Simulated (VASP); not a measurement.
# Ho3N (Pm-3m) in VASP: a series of runs, part 2 of 2

VASP 6.6.1. The steps go on from the part before.

### Step 3. Single point, PBE

This run uses another cell than the first one, of 27.23 Å³/atom.

INCAR reads:

```
  PREC = Accurate
  ENCUT = 600
  EDIFF = 1E-6
  ISMEAR = 0
  SIGMA = 0.2
  LREAL = False
  LASPH = True
  NELM = 200
  ALGO = Normal
  ISIF = 2
  LWAVE = False
  LCHARG = True
  GGA = PE
  LELF = True
  LVHAR = True
  NBANDS = 24
  GGA_COMPAT = False
  LMAXMIX = 6
```

KPOINTS reads:

```
regular mesh
0
Gamma
  4 4 4
```

POSCAR reads:

```
Ho3N
1.0
    4.7756919825      0.0000000000      0.0000000000
    0.0000000000      4.7756919825      0.0000000000
    0.0000000000      0.0000000000      4.7756919825
Ho N
3 1
Direct
    0.5000000000      0.0000000000      0.0000000000
    0.0000000000      0.5000000000      0.0000000000
    0.0000000000      0.0000000000      0.5000000000
    0.0000000000      0.0000000000      0.0000000000
```

Potentials or basis: VASP PAW PBE potentials, release 64 (Ho_3, N), 4f in core.

Command:

```console
cat potpaw_PBE.64/Ho_3/POTCAR potpaw_PBE.64/N/POTCAR > POTCAR
mpirun -np 1 vasp_std > vasp.out
```

OUTCAR:

```text
PREC = Accurate
   ENCUT = 600
   EDIFF = 1E-6
   ISMEAR = 0
   LREAL = False
   LASPH = True
   NELM = 200
   ISIF = 2
   GGA = PE

 ion  position               nearest neighbor table
   1  0.500  0.000  0.000-   4 2.39   4 2.39   2 3.38   3 3.38   2 3.38   2 3.38   3 3.38   3 3.38
                             3 3.38   2 3.38
   2  0.000  0.500  0.000-   4 2.39   4 2.39   1 3.38   3 3.38   1 3.38   3 3.38   3 3.38   3 3.38
                             1 3.38   1 3.38
   3  0.000  0.000  0.500-   4 2.39   4 2.39   1 3.38   1 3.38   2 3.38   2 3.38   2 3.38   2 3.38
                             1 3.38   1 3.38
   4  0.000  0.000  0.000-   1 2.39   2 2.39   3 2.39   3 2.39   2 2.39   1 2.39

  LATTYP: Found a simple cubic cell.
 ALAT       =     4.7756919825

  Lattice vectors:

 A1 = (   4.7756919825,   0.0000000000,   0.0000000000)
 A2 = (   0.0000000000,   4.7756919825,   0.0000000000)
 A3 = (   0.0000000000,   0.0000000000,   4.7756919825)

Analysis of symmetry for initial positions (statically):
=====================================================================
 Subroutine PRICEL returns:
 Original cell was already a primitive cell.

 Routine SETGRP: Setting up the symmetry group for a
 simple cubic supercell.

 Subroutine GETGRP returns: Found 48 space group operations
 (whereof 48 operations were pure point group operations)
 out of a pool of 48 trial point group operations.

The static configuration has the point symmetry O_h .

Analysis of symmetry for dynamics (positions and initial velocities):
=====================================================================
 Subroutine PRICEL returns:
 Original cell was already a primitive cell.

 Routine SETGRP: Setting up the symmetry group for a
 simple cubic supercell.

 Subroutine GETGRP returns: Found 48 space group operations
 (whereof 48 operations were pure point group operations)
 out of a pool of 48 trial point group operations.

The dynamic configuration has the point symmetry O_h .

 Subroutine INISYM returns: Found 48 space group operations
 (whereof 48 operations are pure point group operations),
 and found     1 'primitive' translations

----------------------------------------------------------------------------------------

                                     Primitive cell

  volume of cell :     108.9203

  direct lattice vectors                    reciprocal lattice vectors
     4.775691982  0.000000000  0.000000000     0.209393739  0.000000000  0.000000000
     0.000000000  4.775691982  0.000000000     0.000000000  0.209393739  0.000000000
     0.000000000  0.000000000  4.775691982     0.000000000  0.000000000  0.209393739

  length of vectors
     4.775691982  4.775691982  4.775691982     0.209393739  0.209393739  0.209393739

  position of ions in fractional coordinates (direct lattice)
     0.500000000  0.000000000  0.000000000
     0.000000000  0.500000000  0.000000000
     0.000000000  0.000000000  0.500000000
     0.000000000  0.000000000  0.000000000

  ion indices of the primitive-cell ions
   primitive index   ion index
                 1           1
                 2           2
                 3           3
[... 25 lines left out ...]

 Found     10 irreducible k-points:

 Following reciprocal coordinates:
            Coordinates               Weight
  0.000000  0.000000  0.000000      1.000000
  0.250000  0.000000  0.000000      6.000000
  0.500000  0.000000  0.000000      3.000000
  0.250000  0.250000  0.000000     12.000000
  0.500000  0.250000  0.000000     12.000000
  0.500000  0.500000  0.000000      3.000000
  0.250000  0.250000  0.250000      8.000000
  0.500000  0.250000  0.250000     12.000000
  0.500000  0.500000  0.250000      6.000000
  0.500000  0.500000  0.500000      1.000000
   k-points           NKPTS =     10   k-points in BZ     NKDIM =     10   number of bands    NBANDS=     24
   number of dos      NEDOS =    301   number of ions     NIONS =      4
   total plane-waves  NPLWV =  64000
   dimension x,y,z NGX =    40 NGY =   40 NGZ =   40
   dimension x,y,z NGXF=    80 NGYF=   80 NGZF=   80
   ions per type =               3   1
   NGX,Y,Z   is equivalent  to a cutoff of  13.92, 13.92, 13.92 a.u.
   NGXF,Y,Z  is equivalent  to a cutoff of  27.85, 27.85, 27.85 a.u.
 SYSTEM =  unknown system
   PREC   = accura    normal or accurate (medium, high low for compatibility)
   ISTART =      0    job   : 0-new  1-cont  2-samecut
   ICHARG =      2    charge: 1-file 2-atom 10-const
   ISPIN  =      1    spin polarized calculation?
   LNONCOLLINEAR =      F non collinear calculations
   LSORBIT =      F    spin-orbit coupling
   LASPH  =      T    aspherical Exc in radial PAW
   ENCUT  =  600.0 eV  44.10 Ry    6.64 a.u.   9.54  9.54  9.54*2*pi/ulx,y,z
   NELM   =    200;   NELMIN=  2; NELMDL= -5     # of ELM steps
   EDIFF  = 0.1E-05   stopping-criterion for ELM
   LREAL  =      F    real-space projection
   EDIFFG = 0.1E-04   stopping-criterion for IOM
   NSW    =      0    number of steps for IOM
   IBRION =     -1    ionic relax: 0-MD 1-quasi-New 2-CG
   NFREE  =      0    steps in history (QN), initial steepest desc. (CG)
   ISIF   =      2    stress and relaxation
   ISYM   =      2    0-nonsym 1-usesym 2-fastsym
   POTIM  = 0.5000    time-step for ionic-motion
   TEBEG  =    0.0;   TEEND  =   0.0 temperature during run
   PSTRESS=    0.0 pullay stress
   NELECT =      32.0000    total number of electrons
   NUPDOWN=      -1.0000    fix difference up-down
   EMIN   =  10.00;   EMAX   =-10.00  energy-range for DOS
   EFERMI =   0.00;   METHOD = LEGACY
   ISMEAR =     0;   SIGMA  =   0.20  broadening in eV -4-tet -1-fermi 0-gaus
   EFERMI_NEDOS =   21; number of points for ismear=-14 and -15
   IALGO  =     38    algorithm
   IMIX   =      4    mixing-type and parameters
     AMIX     =   0.40;   BMIX     =  1.00
     AMIX_MAG =   1.60;   BMIX_MAG =  1.00
  volume/ion in A,a.u.               =      27.23       183.76
  Fermi-wavevector in a.u.,A,eV,Ry     =   1.088316  2.056620 16.115184  1.184433
  Thomas-Fermi vector in A             =   2.224495
   LORBIT       =      0    0 simple, 1 ext, 2 COOP (PROOUT), +10 PAW based schemes
   GGA     = PE    functional components
   LHFCALC =     F    Hartree Fock is set to
   AEXX    =    0.0000 exact exchange contribution
   IVDW    =     0    specifies the selected vdW correction
   LEPSILON=     F    determine dielectric tensor
   LRPA    =     F    only Hartree local field effects (RPA)
 non-spin polarized calculation
 Gauss-broadening in eV      SIGMA  =   0.20
  energy-cutoff  :      600.00
  volume of cell :      108.92
 maximum number of plane-waves:      3695
 NGX is ok and might be reduce to    40
   NGX = 19   NGY = 19   NGZ = 19

 number of electron      32.0000000 magnetization

 Free energy of the ion-electron system (eV)
  ---------------------------------------------------
  ext. energy  EPLUGINS =         0.00000000
  ---------------------------------------------------
  free energy    TOTEN  =       -23.14845231 eV

  energy without entropy =      -23.00448215  energy(sigma->0) =      -23.07646723

 E-fermi :   2.6409     XC(G=0):  -9.4751

 val. band max:        2.5765910509   @ k =   0.2500   0.2500   0.2500
 cond. band min:       2.6538054299   @ k =   0.5000   0.5000   0.2500
 fundamental gap:      0.0772143790
 Fermi energy:         2.6409032847

 k-point     1 :       0.0000    0.0000    0.0000
  band No.  band energies     occupation
      1     -21.8785      2.00000
      2     -21.8785      2.00000
      3     -21.8785      2.00000
      4     -21.4777      2.00000
      5     -21.4777      2.00000
      6     -21.4777      2.00000
[... 259 lines left out ...]
     23       4.3615      0.00000
     24       7.0205      0.00000

------------------------ aborting loop because EDIFF is reached ----------------------------------------

  FORCE on cell =-STRESS in cart. coord.  units (eV):
  Direction    XX          YY          ZZ          XY          YZ          ZX
  --------------------------------------------------------------------------------------
  -------------------------------------------------------------------------------------
  Total        0.2394637      0.2394637      0.2394637     -0.0000000      0.0000000      0.0000000
  in kB        3.5224224      3.5224224      3.5224224     -0.0000000      0.0000000      0.0000000
  external PRESSURE =       3.5224224 kB  Pullay stress =       0.0000000 kB

 VOLUME and BASIS-vectors are now :
 -----------------------------------------------------------------------------
  energy-cutoff  :      600.00
  volume of cell :      108.92
      direct lattice vectors                 reciprocal lattice vectors
     4.775691982  0.000000000  0.000000000     0.209393739  0.000000000  0.000000000
     0.000000000  4.775691982  0.000000000     0.000000000  0.209393739  0.000000000
     0.000000000  0.000000000  4.775691982     0.000000000  0.000000000  0.209393739

 POSITION                                       TOTAL-FORCE (eV/Angst)
 -----------------------------------------------------------------------------------
      2.38785      0.00000      0.00000         0.000000      0.000000      0.000000
      0.00000      2.38785      0.00000         0.000000      0.000000      0.000000
      0.00000      0.00000      2.38785         0.000000      0.000000      0.000000
      0.00000      0.00000      0.00000         0.000000      0.000000      0.000000
 -----------------------------------------------------------------------------------
    total drift:                               -0.000000     -0.000000     -0.000000

  FREE ENERGIE OF THE ION-ELECTRON SYSTEM (eV)
  ---------------------------------------------------
  free  energy   TOTEN  =       -23.1484523147 eV

  energy  without entropy=      -23.0044821492  energy(sigma->0) =      -23.07646723
```

Run time: 38 s. Hardware: 1 thread of Intel Xeon Platinum 8259CL at 2.50GHz (Skylake/Cascade Lake), shared host; peak memory 0.25 GiB.

What came out:

```yaml
Free_energy: -23.1485 eV
Pressure: 0.4 GPa
Band_gap_on_the_k_mesh: zero (bands 16 and 17 overlap by 1.44 eV)
```

Caveat: spin-orbit coupling is left out, which moves the levels of the heavy elements; the 4f electrons are frozen in the core, so they carry no moment and show no levels; the run has no spin polarisation. Spin polarisation is off, so any magnetic state and its effect on volume and gap are missing.
